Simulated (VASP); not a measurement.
# BAs (F-43m) in VASP: notebook, part 2 of 2

VASP 6.6.1. The steps go on from the part before.

## 4. Single point, r2SCAN

POSCAR reads:

```
BAs
1.0
    0.0000000000      2.3912600649      2.3912600649
    2.3912600649      0.0000000000      2.3912600649
    2.3912600649      2.3912600649      0.0000000000
B As
1 1
Direct
    0.0000000000      0.0000000000      0.0000000000
    0.2500000000      0.2500000000      0.2500000000
```

INCAR.step1 reads:

```
PREC = Accurate
ENCUT = 550
ISMEAR = 0
SIGMA = 0.02
LREAL = F
LASPH = T
NELM = 120
NBANDS = 11
GGA = PE
ALGO = Normal
EDIFF = 1E-5
LWAVE = T
LCHARG = F
GGA_COMPAT = F
```

INCAR.step2 reads:

```
PREC = Accurate
ENCUT = 550
EDIFF = 1E-6
ISMEAR = 0
SIGMA = 0.02
LREAL = F
LASPH = T
NELM = 120
ALGO = Normal
ISIF = 2
LWAVE = F
LCHARG = F
METAGGA = R2SCAN
LMIXTAU = T
NBANDS = 11
ISTART = 1
GGA_COMPAT = F
```

KPOINTS reads:

```
Automatic mesh
0
Gamma
  10 10 10
```

Potentials or basis: VASP PAW PBE potentials, release 64 (B, As).

Started as:

```bash
> cat potpaw_PBE.64/B/POTCAR potpaw_PBE.64/As/POTCAR > POTCAR
> cp INCAR.step1 INCAR
> mpirun -np 1 vasp_std > vasp.out
> cp INCAR.step2 INCAR
> mpirun -np 1 vasp_std > vasp.out
```

OUTCAR:

```text
PREC = Accurate
   ENCUT = 550
   EDIFF = 1E-6
   ISMEAR = 0
   LREAL = F
   LASPH = T
   NELM = 120
   ISIF = 2
   METAGGA = R2SCAN
   ISTART = 1

 ion  position               nearest neighbor table
   1  0.000  0.000  0.000-   2 2.07   2 2.07   2 2.07   2 2.07
   2  0.250  0.250  0.250-   1 2.07   1 2.07   1 2.07   1 2.07

  LATTYP: Found a face centered cubic cell.
 ALAT       =     4.7825201298

  Lattice vectors:

 A1 = (   0.0000000000,   2.3912600649,   2.3912600649)
 A2 = (   2.3912600649,   0.0000000000,   2.3912600649)
 A3 = (   2.3912600649,   2.3912600649,   0.0000000000)

Analysis of symmetry for initial positions (statically):
=====================================================================
 Subroutine PRICEL returns:
 Original cell was already a primitive cell.

 Routine SETGRP: Setting up the symmetry group for a
 face centered cubic supercell.

 Subroutine GETGRP returns: Found 24 space group operations
 (whereof 24 operations were pure point group operations)
 out of a pool of 48 trial point group operations.

The static configuration has the point symmetry T_d .

Analysis of symmetry for dynamics (positions and initial velocities):
=====================================================================
 Subroutine PRICEL returns:
 Original cell was already a primitive cell.

 Routine SETGRP: Setting up the symmetry group for a
 face centered cubic supercell.

 Subroutine GETGRP returns: Found 24 space group operations
 (whereof 24 operations were pure point group operations)
 out of a pool of 48 trial point group operations.

The dynamic configuration has the point symmetry T_d .

 Subroutine INISYM returns: Found 24 space group operations
 (whereof 24 operations are pure point group operations),
 and found     1 'primitive' translations

----------------------------------------------------------------------------------------

                                     Primitive cell

  volume of cell :      27.3470

  direct lattice vectors                    reciprocal lattice vectors
     0.000000000  2.391260065  2.391260065    -0.209094781  0.209094781  0.209094781
     2.391260065  0.000000000  2.391260065     0.209094781 -0.209094781  0.209094781
     2.391260065  2.391260065  0.000000000     0.209094781  0.209094781 -0.209094781

  length of vectors
     3.381752415  3.381752415  3.381752415     0.362162785  0.362162785  0.362162785

  position of ions in fractional coordinates (direct lattice)
     0.000000000  0.000000000  0.000000000
     0.250000000  0.250000000  0.250000000

  ion indices of the primitive-cell ions
   primitive index   ion index
                 1           1
                 2           2

----------------------------------------------------------------------------------------

 KPOINTS: Automatic mesh

Automatic generation of k-mesh.
 Grid dimensions read from file:
 generate k-points for:   10   10   10

 Generating k-lattice:

  Cartesian coordinates                     Fractional coordinates (reciprocal lattice)
    -0.020909478  0.020909478  0.020909478     0.100000000  0.000000000  0.000000000
     0.020909478 -0.020909478  0.020909478     0.000000000  0.100000000  0.000000000
     0.020909478  0.020909478 -0.020909478     0.000000000  0.000000000  0.100000000

  Length of vectors
     0.036216278  0.036216278  0.036216278

  Shift w.r.t. Gamma in fractional coordinates (k-lattice)
     0.000000000  0.000000000  0.000000000

 Subroutine IBZKPT returns following result:
 ===========================================

 Found     47 irreducible k-points:

 Following reciprocal coordinates:
            Coordinates               Weight
  0.000000  0.000000  0.000000      1.000000
  0.100000  0.000000  0.000000      8.000000
  0.200000  0.000000  0.000000      8.000000
  0.300000  0.000000  0.000000      8.000000
  0.400000  0.000000  0.000000      8.000000
  0.500000  0.000000  0.000000      4.000000
[... 16 lines left out ...]
  0.300000  0.300000  0.000000      6.000000
  0.400000  0.300000  0.000000     24.000000
 [... further k-points ...]
   k-points           NKPTS =     47   k-points in BZ     NKDIM =     47   number of bands    NBANDS=     11
   number of dos      NEDOS =    301   number of ions     NIONS =      2
   total plane-waves  NPLWV =  21952
   dimension x,y,z NGX =    28 NGY =   28 NGZ =   28
   dimension x,y,z NGXF=    56 NGYF=   56 NGZF=   56
   ions per type =               1   1
   NGX,Y,Z   is equivalent  to a cutoff of  13.76, 13.76, 13.76 a.u.
   NGXF,Y,Z  is equivalent  to a cutoff of  27.53, 27.53, 27.53 a.u.
 SYSTEM =  unknown system
   PREC   = accura    normal or accurate (medium, high low for compatibility)
   ISTART =      1    job   : 0-new  1-cont  2-samecut
   ICHARG =      0    charge: 1-file 2-atom 10-const
   ISPIN  =      1    spin polarized calculation?
   LNONCOLLINEAR =      F non collinear calculations
   LSORBIT =      F    spin-orbit coupling
   LASPH  =      T    aspherical Exc in radial PAW
   ENCUT  =  550.0 eV  40.42 Ry    6.36 a.u.   6.47  6.47  6.47*2*pi/ulx,y,z
   NELM   =    120;   NELMIN=  2; NELMDL=  0     # of ELM steps
   EDIFF  = 0.1E-05   stopping-criterion for ELM
   LREAL  =      F    real-space projection
   EDIFFG = 0.1E-04   stopping-criterion for IOM
   NSW    =      0    number of steps for IOM
   IBRION =     -1    ionic relax: 0-MD 1-quasi-New 2-CG
   NFREE  =      0    steps in history (QN), initial steepest desc. (CG)
   ISIF   =      2    stress and relaxation
   ISYM   =      2    0-nonsym 1-usesym 2-fastsym
   POTIM  = 0.5000    time-step for ionic-motion
   TEBEG  =    0.0;   TEEND  =   0.0 temperature during run
   PSTRESS=    0.0 pullay stress
   NELECT =       8.0000    total number of electrons
   NUPDOWN=      -1.0000    fix difference up-down
   EMIN   =  10.00;   EMAX   =-10.00  energy-range for DOS
   EFERMI =   0.00;   METHOD = LEGACY
   ISMEAR =     0;   SIGMA  =   0.02  broadening in eV -4-tet -1-fermi 0-gaus
   EFERMI_NEDOS =   21; number of points for ismear=-14 and -15
   IALGO  =     38    algorithm
   IMIX   =      4    mixing-type and parameters
     AMIX     =   0.40;   BMIX     =  1.00
     AMIX_MAG =   1.60;   BMIX_MAG =  1.00
  volume/ion in A,a.u.               =      13.67        92.27
  Fermi-wavevector in a.u.,A,eV,Ry     =   1.086763  2.053684 16.069201  1.181053
  Thomas-Fermi vector in A             =   2.222907
   LORBIT       =      0    0 simple, 1 ext, 2 COOP (PROOUT), +10 PAW based schemes
   METAGGA = R2SCAN    functional components
   LHFCALC =     F    Hartree Fock is set to
   AEXX    =    0.0000 exact exchange contribution
   IVDW    =     0    specifies the selected vdW correction
   LEPSILON=     F    determine dielectric tensor
   LRPA    =     F    only Hartree local field effects (RPA)
 non-spin polarized calculation
 Gauss-broadening in eV      SIGMA  =   0.02
  energy-cutoff  :      550.00
  volume of cell :       27.35
 maximum number of plane-waves:       821
 NGX is ok and might be reduce to    28

 number of electron       8.0000000 magnetization

 Free energy of the ion-electron system (eV)
  ---------------------------------------------------
  ext. energy  EPLUGINS =         0.00000000
  ---------------------------------------------------
  free energy    TOTEN  =       -22.25665184 eV

  energy without entropy =      -22.25665184  energy(sigma->0) =      -22.25665184

 E-fermi :   6.0937     XC(G=0): -11.1176

 val. band max:        5.9847842410   @ k =   0.0000   0.0000   0.0000
 cond. band min:       7.3588810811   @ k =   0.4000   0.4000   0.0000
 fundamental gap:      1.3740968401
 Fermi energy:         6.0937053822

 k-point     1 :       0.0000    0.0000    0.0000
  band No.  band energies     occupation
      1     -10.1404      2.00000
      2       5.9848      2.00000
      3       5.9848      2.00000
      4       5.9848      2.00000
      5       9.4263      0.00000
      6       9.4263      0.00000
      7       9.4263      0.00000
      8      11.0910      0.00000
      9      16.3448      0.00000
     10      19.4118      0.00000
     11      19.4119      0.00000
[... 309 lines left out ...]
 k-point    24 :       0.4000    0.3000    0.0000
  band No.  band energies     occupation
      1      -7.3623      2.00000
      2      -0.8355      2.00000
      3       1.8156      2.00000
      4       2.3128      2.00000
      5       7.8930      0.00000
      6       9.6938      0.00000
      7      15.3754      0.00000
      8      15.6068      0.00000
      9      18.9076      0.00000
     10      22.5459      0.00000
     11      22.7139      0.00000

 [... further k-points ...]
[... 5 lines left out ...]
  --------------------------------------------------------------------------------------
  -------------------------------------------------------------------------------------
  Total        0.0615813      0.0615813      0.0615813      0.0000000      0.0000000      0.0000000
  in kB        3.6078553      3.6078553      3.6078553      0.0000000      0.0000000      0.0000000
  external PRESSURE =       3.6078553 kB  Pullay stress =       0.0000000 kB

 VOLUME and BASIS-vectors are now :
 -----------------------------------------------------------------------------
  energy-cutoff  :      550.00
  volume of cell :       27.35
      direct lattice vectors                 reciprocal lattice vectors
     0.000000000  2.391260065  2.391260065    -0.209094781  0.209094781  0.209094781
     2.391260065  0.000000000  2.391260065     0.209094781 -0.209094781  0.209094781
     2.391260065  2.391260065  0.000000000     0.209094781  0.209094781 -0.209094781

 POSITION                                       TOTAL-FORCE (eV/Angst)
 -----------------------------------------------------------------------------------
      0.00000      0.00000      0.00000        -0.000000     -0.000000     -0.000000
      1.19563      1.19563      1.19563         0.000000      0.000000      0.000000
 -----------------------------------------------------------------------------------
    total drift:                               -0.000000     -0.000000     -0.000000

  FREE ENERGIE OF THE ION-ELECTRON SYSTEM (eV)
  ---------------------------------------------------
  free  energy   TOTEN  =       -22.2566518396 eV

  energy  without entropy=      -22.2566518396  energy(sigma->0) =      -22.25665184
```

OUTCAR.step1:

```text
PREC = Accurate
   ENCUT = 550
   ISMEAR = 0
   LREAL = F
   LASPH = T
[... 557 lines left out ...]
 -----------------------------------------------------------------------------------
      0.00000      0.00000      0.00000         0.000000      0.000000      0.000000
      1.19563      1.19563      1.19563        -0.000000     -0.000000     -0.000000
 -----------------------------------------------------------------------------------
    total drift:                               -0.000000     -0.000000     -0.000000

  FREE ENERGIE OF THE ION-ELECTRON SYSTEM (eV)
  ---------------------------------------------------
  free  energy   TOTEN  =       -11.4086601027 eV

  energy  without entropy=      -11.4086601027  energy(sigma->0) =      -11.40866010
```

Wall time 56 s (1 thread of Intel Xeon 8481C, shared host); peak memory 0.17 GiB.

What came out:

- Free energy: -22.2567 eV
- Pressure: 0.4 GPa
- Band gap on the k mesh: 1.37 eV (least direct gap 3.44 eV)

Caveat: the PAW data sets were made with another functional, which shifts forces and pressure a little. A k mesh can miss the band edges.
